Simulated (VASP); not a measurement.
Wanted: the native input for a VASP 6.6.1 run.

| Property | Result |
| --- | --- |
| Task | single point |
| Functional | PBE |
| Potentials or basis | VASP PAW PBE potentials, release 64 (Ba_sv, Ti_sv, O_h) |
| Cutoff | 1340 eV |
| k mesh | 6 × 6 × 6 |
| Occupations | gaussian, width 0.05 eV |
| Spin | no spin polarisation |
| Hubbard terms | Ti d U = 4.0 eV |
| Dipole correction | no |
| Further INCAR settings | ALGO = Normal; EDIFF = 1e-06; NBANDS = 28 |

The structure of BaTiO3 lies in POSCAR:

```
BaTiO3
1.0
    3.8078084423      0.0000000000      0.0000000000
    0.0000000000      2.7296174090      2.7416225185
    0.0000000000     -2.7296174090      2.7416225185
Ba Ti O
1 1 3
Direct
    0.0000000000      0.0080771898      0.0080771898
    0.5000000000      0.5197092923      0.5197092923
    0.0000000000      0.4916268263      0.4916268263
    0.5000000000      0.4938075436      0.9829991481
    0.5000000000      0.9829991481      0.4938075436
```

This cell differs from its parent crystal: strain -0.050 along x and y, -0.050 along z.

The input as run:

INCAR

```
  ALGO = Normal
  EDIFF = 1E-6
  ENCUT = 1340
  GGA = PE
  GGA_COMPAT = False
  ISIF = 2
  ISMEAR = 0
  LASPH = True
  LCHARG = True
  LDAU = True
  LDAUJ = 0 0 0
  LDAUL = -1 2 -1
  LDAUPRINT = 1
  LDAUTYPE = 2
  LDAUU = 0 4 0
  LELF = True
  LMAXMIX = 4
  LREAL = False
  LVHAR = True
  LWAVE = False
  NBANDS = 28
  NELM = 200
  PREC = Accurate
  SIGMA = 0.05
```

KPOINTS

```
k-points
0
Gamma
  6 6 6
```

Potentials or basis: VASP PAW PBE potentials, release 64 (Ba_sv, Ti_sv, O_h).

Launch:

```sh
$ cat potpaw_PBE.64/Ba_sv/POTCAR potpaw_PBE.64/Ti_sv/POTCAR potpaw_PBE.64/O_h/POTCAR > POTCAR
$ mpirun -np 1 vasp_std > vasp.out
```

Results of the run:

| Property | Result |
| --- | --- |
| Pressure | 39.5 GPa |
| Largest force | 2.292 eV/Å |
| Band gap on the k mesh | 2.89 eV (least direct gap 3.17 eV) |

Caveat: the cell differs from its parent crystal (strain -0.050 along x and y, -0.050 along z); the cell stands under pressure; spin-orbit coupling is left out, which moves the levels of the heavy elements; forces of over 1 eV/Å act on the atoms, so gaps and moduli don't describe the material at rest.

Run time: 2.5 min on 1 thread of AMD EPYC 9R45 96-Core Processor (Zen 5) (shared host), peak memory 0.53 GiB.
